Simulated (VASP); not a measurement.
# Sr (I4/mmm) in VASP: a series of runs

The runs below take Sr through single point, with PBEsol.

All numbers are computed with VASP 6.6.1; they aren't measurements. Logs are shortened: lines on timing, memory, paths and dates and some standing lists are left out, and cuts for length are marked.

## 1. The cell of the first run

Symmetry: I4/mmm, No. 139, tetragonal system. The conventional cell has a = 4.656 Å, b = 4.656 Å, c = 5.238 Å, α = 90.00°, β = 90.00°, γ = 90.00°. Sr (site symmetry 4/mmm) has 14 Sr at 4.21 to 5.24 Å within 5.5 Å.

## 2. Single point, PBEsol (strain -0.040 along x and y, +0.080 along z)

File INCAR:

```
PREC = Accurate
ENCUT = 500
EDIFF = 1E-6
ISMEAR = 0
SIGMA = 0.15
LREAL = False
LASPH = True
NELM = 120
ALGO = Normal
ISIF = 2
LWAVE = False
LCHARG = False
GGA = PS
NBANDS = 11
GGA_COMPAT = False
```

File KPOINTS:

```
regular mesh
0
Gamma
  14 14 14
```

File POSCAR:

```
Sr
1.0
   -2.3280000000      2.3280000000      2.6190000000
    2.3280000000     -2.3280000000      2.6190000000
    2.3280000000      2.3280000000     -2.6190000000
Sr
1
Direct
    0.0000000000      0.0000000000      0.0000000000
```

Potentials or basis: VASP PAW PBE potentials, release 64 (Sr_sv).

The run is started by

```sh
$ cat potpaw_PBE.64/Sr_sv/POTCAR > POTCAR
$ mpirun -np 1 vasp_std > vasp.out
```

OUTCAR:

```text
PREC = Accurate
   ENCUT = 500
   EDIFF = 1E-6
   ISMEAR = 0
   LREAL = False
   LASPH = True
   NELM = 120
   ISIF = 2
   GGA = PS

 ion  position               nearest neighbor table
   1  0.000  0.000  0.000-

  LATTYP: Found a body centered tetragonal cell.
 ALAT       =     4.6560000000
 C/A-ratio  =     1.1250000000

  Lattice vectors:

 A1 = (  -2.3280000000,   2.3280000000,   2.6190000000)
 A2 = (   2.3280000000,  -2.3280000000,   2.6190000000)
 A3 = (   2.3280000000,   2.3280000000,  -2.6190000000)

Analysis of symmetry for initial positions (statically):
=====================================================================
 Subroutine PRICEL returns:
 Original cell was already a primitive cell.

 Routine SETGRP: Setting up the symmetry group for a
 body centered tetragonal supercell.

 Subroutine GETGRP returns: Found 16 space group operations
 (whereof 16 operations were pure point group operations)
 out of a pool of 16 trial point group operations.

The static configuration has the point symmetry D_4h.

Analysis of symmetry for dynamics (positions and initial velocities):
=====================================================================
 Subroutine PRICEL returns:
 Original cell was already a primitive cell.

 Routine SETGRP: Setting up the symmetry group for a
 body centered tetragonal supercell.

 Subroutine GETGRP returns: Found 16 space group operations
 (whereof 16 operations were pure point group operations)
 out of a pool of 16 trial point group operations.

The dynamic configuration has the point symmetry D_4h.

 Subroutine INISYM returns: Found 16 space group operations
 (whereof 16 operations are pure point group operations),
 and found     1 'primitive' translations

----------------------------------------------------------------------------------------

                                     Primitive cell

  volume of cell :      56.7756

  direct lattice vectors                    reciprocal lattice vectors
    -2.328000000  2.328000000  2.619000000     0.000000000  0.214776632  0.190912562
     2.328000000 -2.328000000  2.619000000     0.214776632  0.000000000  0.190912562
     2.328000000  2.328000000 -2.619000000     0.214776632  0.214776632  0.000000000

  length of vectors
     4.206938198  4.206938198  4.206938198     0.287361459  0.287361459  0.303740026

  position of ions in fractional coordinates (direct lattice)
     0.000000000  0.000000000  0.000000000

  ion indices of the primitive-cell ions
   primitive index   ion index
                 1           1

----------------------------------------------------------------------------------------

 KPOINTS: regular mesh

Automatic generation of k-mesh.
 Grid dimensions read from file:
 generate k-points for:   14   14   14

 Generating k-lattice:

  Cartesian coordinates                     Fractional coordinates (reciprocal lattice)
     0.000000000  0.015341188  0.013636612     0.071428571  0.000000000 -0.000000000
     0.015341188  0.000000000  0.013636612     0.000000000  0.071428571 -0.000000000
     0.015341188  0.015341188  0.000000000     0.000000000  0.000000000  0.071428571

  Length of vectors
     0.020525819  0.020525819  0.021695716

  Shift w.r.t. Gamma in fractional coordinates (k-lattice)
     0.000000000  0.000000000  0.000000000

 Subroutine IBZKPT returns following result:
 ===========================================

 Found    244 irreducible k-points:

 Following reciprocal coordinates:
            Coordinates               Weight
  0.000000  0.000000  0.000000      1.000000
  0.071429  0.000000  0.000000      8.000000
  0.142857  0.000000 -0.000000      8.000000
  0.214286  0.000000  0.000000      8.000000
  0.285714  0.000000  0.000000      8.000000
  0.357143  0.000000 -0.000000      8.000000
[... 16 lines left out ...]
  0.214286  0.142857 -0.000000     16.000000
  0.285714  0.142857 -0.000000     16.000000
 [... further k-points ...]
   k-points           NKPTS =    244   k-points in BZ     NKDIM =    244   number of bands    NBANDS=     11
   number of dos      NEDOS =    301   number of ions     NIONS =      1
   total plane-waves  NPLWV =  32768
   dimension x,y,z NGX =    32 NGY =   32 NGZ =   32
   dimension x,y,z NGXF=    64 NGYF=   64 NGZF=   64
   ions per type =               1
   NGX,Y,Z   is equivalent  to a cutoff of  12.65, 12.65, 12.65 a.u.
   NGXF,Y,Z  is equivalent  to a cutoff of  25.29, 25.29, 25.29 a.u.
 SYSTEM =  unknown system
   PREC   = accura    normal or accurate (medium, high low for compatibility)
   ISTART =      0    job   : 0-new  1-cont  2-samecut
   ICHARG =      2    charge: 1-file 2-atom 10-const
   ISPIN  =      1    spin polarized calculation?
   LNONCOLLINEAR =      F non collinear calculations
   LSORBIT =      F    spin-orbit coupling
   LASPH  =      T    aspherical Exc in radial PAW
   ENCUT  =  500.0 eV  36.75 Ry    6.06 a.u.   7.67  7.67  7.67*2*pi/ulx,y,z
   NELM   =    120;   NELMIN=  2; NELMDL= -5     # of ELM steps
   EDIFF  = 0.1E-05   stopping-criterion for ELM
   LREAL  =      F    real-space projection
   EDIFFG = 0.1E-04   stopping-criterion for IOM
   NSW    =      0    number of steps for IOM
   IBRION =     -1    ionic relax: 0-MD 1-quasi-New 2-CG
   NFREE  =      0    steps in history (QN), initial steepest desc. (CG)
   ISIF   =      2    stress and relaxation
   ISYM   =      2    0-nonsym 1-usesym 2-fastsym
   POTIM  = 0.5000    time-step for ionic-motion
   TEBEG  =    0.0;   TEEND  =   0.0 temperature during run
   PSTRESS=    0.0 pullay stress
   NELECT =      10.0000    total number of electrons
   NUPDOWN=      -1.0000    fix difference up-down
   EMIN   =  10.00;   EMAX   =-10.00  energy-range for DOS
   EFERMI =   0.00;   METHOD = LEGACY
   ISMEAR =     0;   SIGMA  =   0.15  broadening in eV -4-tet -1-fermi 0-gaus
   EFERMI_NEDOS =   21; number of points for ismear=-14 and -15
   IALGO  =     38    algorithm
   IMIX   =      4    mixing-type and parameters
     AMIX     =   0.40;   BMIX     =  1.00
     AMIX_MAG =   1.60;   BMIX_MAG =  1.00
  volume/ion in A,a.u.               =      56.78       383.14
  Fermi-wavevector in a.u.,A,eV,Ry     =   0.917672  1.734149 11.457775  0.842123
  Thomas-Fermi vector in A             =   2.042668
   LORBIT       =      0    0 simple, 1 ext, 2 COOP (PROOUT), +10 PAW based schemes
   GGA     = PS    functional components
   LHFCALC =     F    Hartree Fock is set to
   AEXX    =    0.0000 exact exchange contribution
   IVDW    =     0    specifies the selected vdW correction
   LEPSILON=     F    determine dielectric tensor
   LRPA    =     F    only Hartree local field effects (RPA)
 non-spin polarized calculation
 Gauss-broadening in eV      SIGMA  =   0.15
  energy-cutoff  :      500.00
  volume of cell :       56.78
 maximum number of plane-waves:      1461
   NGX = 15   NGY = 15   NGZ = 15

 number of electron      10.0000000 magnetization

 Free energy of the ion-electron system (eV)
  ---------------------------------------------------
  ext. energy  EPLUGINS =         0.00000000
  ---------------------------------------------------
  free energy    TOTEN  =        -1.82299073 eV

  energy without entropy =       -1.80804288  energy(sigma->0) =       -1.81551681

 E-fermi :   1.3982     XC(G=0):  -7.3329

 val. band max:        1.3896294610   @ k =  -0.2857   0.5000   0.2143
 cond. band min:       1.4126147028   @ k =  -0.3571  -0.3571   0.0714
 fundamental gap:      0.0229852418
 Fermi energy:         1.3982222006

 k-point     1 :       0.0000    0.0000    0.0000
  band No.  band energies     occupation
      1     -35.2138      2.00000
      2     -17.1208      2.00000
      3     -17.1208      2.00000
      4     -17.1129      2.00000
      5      -2.2143      2.00000
      6       3.5617      0.00000
      7       3.5617      0.00000
      8       4.1676      0.00000
      9       4.5410      0.00000
     10       5.3697      0.00000
     11       8.8182      0.00000

 k-point     2 :       0.0714    0.0000    0.0000
  band No.  band energies     occupation
      1     -35.2131      2.00000
      2     -17.1277      2.00000
      3     -17.1233      2.00000
      4     -17.1151      2.00000
      5      -2.1324      2.00000
      6       3.5138      0.00000
      7       3.5762      0.00000
      8       4.1623      0.00000
      9       4.4786      0.00000
     10       5.3136      0.00000
     11       9.0159      0.00000

 k-point     3 :       0.1429    0.0000   -0.0000
  band No.  band energies     occupation
      1     -35.2113      2.00000
      2     -17.1523      2.00000
      3     -17.1305      2.00000
      4     -17.1162      2.00000
      5      -1.8919      2.00000
      6       3.3106      0.00000
      7       3.5380      0.00000
      8       4.2541      0.00000
      9       4.4091      0.00000
     10       5.2083      0.00000
     11       9.3501      0.00000

 k-point     4 :       0.2143    0.0000    0.0000
  band No.  band energies     occupation
      1     -35.2088      2.00000
      2     -17.1887      2.00000
      3     -17.1409      2.00000
      4     -17.1165      2.00000
      5      -1.5096      2.00000
      6       2.9359      0.00000
      7       3.3802      0.00000
      8       4.4473      0.00000
      9       4.5616      0.00000
     10       5.1447      0.00000
     11       8.8599      0.00000
[... 239 lines left out ...]
 k-point    22 :       0.1429    0.1429   -0.0000
  band No.  band energies     occupation
      1     -35.2076      2.00000
      2     -17.2005      2.00000
      3     -17.1458      2.00000
      4     -17.1213      2.00000
      5      -1.3198      2.00000
      6       2.8149      0.00000
      7       3.2479      0.00000
      8       4.3893      0.00000
      9       4.7448      0.00000
     10       5.2352      0.00000
     11       8.6238      0.00000

 k-point    23 :       0.2143    0.1429   -0.0000
  band No.  band energies     occupation
      1     -35.2050      2.00000
      2     -17.2309      2.00000
      3     -17.1597      2.00000
      4     -17.1235      2.00000
      5      -0.8454      2.00000
      6       2.4640      0.00000
      7       3.0214      0.00000
      8       4.5315      0.00000
      9       4.9141      0.00000
     10       5.4564      0.00000
     11       7.9926      0.00000

 k-point    24 :       0.2857    0.1429   -0.0000
  band No.  band energies     occupation
      1     -35.2026      2.00000
      2     -17.2582      2.00000
      3     -17.1731      2.00000
      4     -17.1253      2.00000
      5      -0.2955      2.00000
      6       2.1006      0.00000
      7       2.8291      0.00000
      8       4.5562      0.00000
      9       5.0444      0.00000
     10       5.9395      0.00000
     11       7.3753      0.00000

 [... further k-points ...]

------------------------ aborting loop because EDIFF is reached ----------------------------------------

  FORCE on cell =-STRESS in cart. coord.  units (eV):
  Direction    XX          YY          ZZ          XY          YZ          ZX
  --------------------------------------------------------------------------------------
  -------------------------------------------------------------------------------------
  Total       -0.3692700     -0.3692700     -0.3392976      0.0000000      0.0000000      0.0000000
  in kB      -10.4206105    -10.4206105     -9.5748034      0.0000000      0.0000000      0.0000000
  external PRESSURE =     -10.1386748 kB  Pullay stress =       0.0000000 kB

 VOLUME and BASIS-vectors are now :
 -----------------------------------------------------------------------------
  energy-cutoff  :      500.00
  volume of cell :       56.78
      direct lattice vectors                 reciprocal lattice vectors
    -2.328000000  2.328000000  2.619000000     0.000000000  0.214776632  0.190912562
     2.328000000 -2.328000000  2.619000000     0.214776632  0.000000000  0.190912562
     2.328000000  2.328000000 -2.619000000     0.214776632  0.214776632  0.000000000

 POSITION                                       TOTAL-FORCE (eV/Angst)
 -----------------------------------------------------------------------------------
      0.00000      0.00000      0.00000         0.000000     -0.000000     -0.000000
 -----------------------------------------------------------------------------------
    total drift:                                0.000000     -0.000000     -0.000000

  FREE ENERGIE OF THE ION-ELECTRON SYSTEM (eV)
  ---------------------------------------------------
  free  energy   TOTEN  =        -1.8229907317 eV

  energy  without entropy=       -1.8080428803  energy(sigma->0) =       -1.81551681
```

Wall time 98 s (1 thread of AMD EPYC (Zen 3), shared host); peak memory 0.25 GiB.

Results:

```
Free energy            : -1.8230 eV
Pressure               : -1.0 GPa
Band gap on the k mesh : zero (bands 5 and 6 overlap by 0.19 eV)
```

Caveat: the cell differs from its parent crystal (strain -0.040 along x and y, +0.080 along z); the PAW data sets were made with another functional, which shifts forces and pressure a little.

## 3. Single point, PBEsol (strain +0.080 along x and y, -0.080 along z)

File INCAR:

```
PREC = Accurate ; ENCUT = 500
EDIFF = 1E-6 ; ISMEAR = 0
SIGMA = 0.15 ; LREAL = False
LASPH = True ; NELM = 120
ALGO = Normal ; ISIF = 2
LWAVE = False ; LCHARG = True
GGA = PS ; LELF = True
LVHAR = True ; NBANDS = 11
GGA_COMPAT = False
```

KPOINTS is that of step 2.

File POSCAR:

```
Sr
1.0
   -2.6190000000      2.6190000000      2.2310000000
    2.6190000000     -2.6190000000      2.2310000000
    2.6190000000      2.6190000000     -2.2310000000
Sr
1
Direct
    0.0000000000      0.0000000000      0.0000000000
```

Potentials or basis: VASP PAW PBE potentials, release 64 (Sr_sv).

The run is started by

```sh
$ cat potpaw_PBE.64/Sr_sv/POTCAR > POTCAR
$ mpirun -np 1 vasp_std > vasp.out
```

It took 41 s on 1 thread of Intel Xeon 8481C, shared host; peak memory 0.29 GiB.

It converged, with:

```yaml
Free_energy: -1.7768 eV
Pressure: -1.5 GPa
Band_gap_on_the_k_mesh: zero (bands 5 and 6 overlap by 0.33 eV)
```

Stress tensor (GPa, compression positive):
```
-1.74  0.00  0.00
 0.00 -1.74  0.00
 0.00  0.00 -1.03
```

Levels at points of the mesh, in eV from the Fermi level:
```
           k point  band 3  band 4  band 5  band 6  band 7  band 8
(0.00, 0.00, 0.00)  -18.66  -18.66   -3.47    1.72    2.64    2.64
(0.50, 0.00, 0.00)  -18.71  -18.68   -0.80    0.31    0.95    3.26
(0.50, 0.50, 0.00)  -18.70  -18.65   -1.18   -0.13    1.93    2.61
(0.50, 0.50, 0.50)  -18.77  -18.73   -0.10    0.07    2.57    2.57
```

Caveat: the cell differs from its parent crystal (strain +0.080 along x and y, -0.080 along z); the PAW data sets were made with another functional, which shifts forces and pressure a little.

## 4. Single point, PBEsol (strain +0.040 along x and y, -0.040 along z)

File INCAR:

```
ALGO     = Normal         # electronic algorithm
EDIFF    = 1E-6           # SCF threshold, eV
ENCUT    = 500            # plane-wave cutoff, eV
GGA      = PS             # functional
GGA_COMPAT= False        
ISIF     = 2              # what is computed and relaxed
ISMEAR   = 0              # smearing method
LASPH    = True           # aspherical terms in the spheres
LCHARG   = True           # write CHGCAR
LELF     = True           # ELF
LREAL    = False          # projectors in reciprocal space
LVHAR    = True         
LWAVE    = False          # write WAVECAR
NBANDS   = 11             # bands
NELM     = 120            # most SCF steps
PREC     = Accurate       # precision mode
SIGMA    = 0.15           # smearing width, eV
```

File KPOINTS:

```
k-points
0
Gamma
  14 14 14
```

File POSCAR:

```
Sr
1.0
   -2.5220000000      2.5220000000      2.3280000000
    2.5220000000     -2.5220000000      2.3280000000
    2.5220000000      2.5220000000     -2.3280000000
Sr
1
Direct
    0.0000000000      0.0000000000      0.0000000000
```

The run is started by

```sh
$ cat potpaw_PBE.64/Sr_sv/POTCAR > POTCAR
$ mpirun -np 1 vasp_std > vasp.out
```

Run time: 62 s. Hardware: 1 thread of Intel Xeon (Emerald Rapids), shared host; peak memory 0.28 GiB.

It converged, with:

```
Free energy            : -1.8026 eV
Pressure               : -1.4 GPa
Band gap on the k mesh : zero (bands 5 and 6 overlap by 0.27 eV)
```

Stress tensor (GPa, compression positive):
```
-1.42  0.00  0.00
 0.00 -1.42  0.00
 0.00  0.00 -1.24
```

Levels at points of the mesh, in eV from the Fermi level:
```tsv
k point	band 2	band 3	band 4	band 5	band 6	band 7	band 8	band 9
(0.00, 0.00, 0.00)	-18.61	-18.61	-18.61	-3.55	1.98	2.43	2.43	3.18
(0.50, 0.00, 0.00)	-18.77	-18.66	-18.62	-0.92	0.22	1.05	3.36	4.18
(0.50, 0.50, 0.00)	-18.76	-18.66	-18.60	-1.10	0.00	1.53	2.97	3.77
(0.50, 0.50, 0.50)	-18.73	-18.73	-18.71	-0.11	0.01	2.97	2.97	4.04
```

Caveat: the cell differs from its parent crystal (strain +0.040 along x and y, -0.040 along z); the PAW data sets were made with another functional, which shifts forces and pressure a little.

## 5. Single point, PBEsol (strain +0.000 along x and y, -0.080 along z)

File INCAR:

```
SYSTEM = Sr
PREC = Accurate
ENCUT = 500
EDIFF = 1E-6
ISMEAR = 0
SIGMA = 0.15
LREAL = .False.
LASPH = .True.
NELM = 120
ALGO = Normal
ISIF = 2
LWAVE = .False.
LCHARG = .True.
GGA = PS
LELF = .True.
LVHAR = .True.
NBANDS = 11
GGA_COMPAT = .False.
```

File KPOINTS:

```
Automatic mesh
0
Gamma
  14 14 14
  0 0 0
```

File POSCAR:

```
Sr
1.0
   -2.4250000000      2.4250000000      2.2310000000
    2.4250000000     -2.4250000000      2.2310000000
    2.4250000000      2.4250000000     -2.2310000000
Sr
1
Direct
    0.0000000000      0.0000000000      0.0000000000
```

The run is started by

```sh
$ cat potpaw_PBE.64/Sr_sv/POTCAR > POTCAR
$ mpirun -np 1 vasp_std > vasp.out
```

Wall time 68 s (1 thread of Intel Xeon 8481C, shared host); peak memory 0.27 GiB.

Results (log left out):

```
Free energy            : -1.8384 eV
Pressure               : -0.3 GPa
Band gap on the k mesh : zero (bands 5 and 6 overlap by 0.35 eV)
```

Stress tensor (GPa, compression positive):
```
-0.41  0.00  0.00
 0.00 -0.41  0.00
 0.00  0.00  0.04
```

Levels at points of the mesh, in eV from the Fermi level:
```tsv
k point	band 1	band 2	band 3	band 4	band 5	band 6	band 7	band 8	band 9	band 10
(0.00, 0.00, 0.00)	-36.43	-18.33	-18.32	-18.32	-3.71	2.10	2.63	2.63	3.42	4.17
(0.50, 0.00, 0.00)	-36.41	-18.56	-18.40	-18.33	-0.98	0.41	1.04	3.71	4.64	5.63
(0.50, 0.50, 0.00)	-36.42	-18.56	-18.39	-18.31	-1.14	0.15	1.61	3.24	4.13	5.56
(0.50, 0.50, 0.50)	-36.40	-18.50	-18.50	-18.47	-0.26	-0.11	3.43	3.43	4.62	5.17
```

Caveat: the cell differs from its parent crystal (strain +0.000 along x and y, -0.080 along z); the PAW data sets were made with another functional, which shifts forces and pressure a little.

## 6. The runs side by side

| cell | gap on the mesh (eV) | pressure (GPa) |
| --- | --- | --- |
| a = 4.207 Å, angles 112.8, 112.8, 103.0°, 1 atom | none | -1.0 |
| a = 4.324 Å, angles 105.4, 105.4, 117.9°, 1 atom | none | -1.5 |
| a = 4.259 Å, angles 107.4, 107.4, 113.7°, 1 atom | none | -1.4 |
| a = 4.091 Å, angles 107.3, 107.3, 113.9°, 1 atom | none | -0.3 |

Alike in all rows: task single point; level PBEsol; potentials or basis VASP PAW PBE potentials, release 64 (Sr_sv); no spin polarisation; k mesh 14 × 14 × 14; cutoff (eV) 500; smearing gaussian 0.15 eV.

Caveats: the PAW data sets were made with another functional, which shifts forces and pressure a little.

Absolute energies hang on the potentials; compare differences alone.

The gap in the log of VASP goes by the Fermi energy; the results here count the filled bands.